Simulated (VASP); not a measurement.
**MgO: single point with PBE**

The system is MgO.

```
CELL_PARAMETERS angstrom
2.98187 0.00000 0.00000
1.49093 2.58237 0.00000
1.49093 0.86079 2.43469
ATOMIC_POSITIONS crystal
Mg 0.00000 0.00000 0.00000
O 0.50000 0.50000 0.50000
```

```
Program             : VASP 6.6.1
Task                : single point
Functional          : PBE
Potentials or basis : VASP PAW PBE potentials, release 64 (Mg, O)
Cutoff              : 600 eV
k mesh              : 4 × 4 × 4
Occupations         : methfessel-paxton, width 0.05 eV
Spin                : no spin polarisation
```

| Quantity | Value |
| --- | --- |
| Pressure | 3.1 GPa |
| Band gap on the k mesh | 4.69 eV |

Levels at points of the mesh, in eV from the valence-band top:
```csv
k point,band 1,band 2,band 3,band 4,band 5,band 6,band 7,band 8
"(0.00, 0.00, 0.00)",-17.25,0.00,0.00,0.00,4.69,15.77,15.77,15.77
"(0.50, 0.00, 0.00)",-15.97,-4.61,-0.65,-0.65,7.87,12.56,16.26,16.26
"(0.50, 0.50, 0.00)",-15.71,-4.07,-1.35,-1.35,9.11,9.92,13.06,18.91
```

Wall time 6.3 s on 1 thread of Intel Xeon 8481C, on a shared host, peak memory 0.14 GiB.

Caveat: the k points lie up to 0.65 Å⁻¹ apart. Expect the measured gap to be larger: semilocal functionals such as PBE lack the derivative discontinuity.
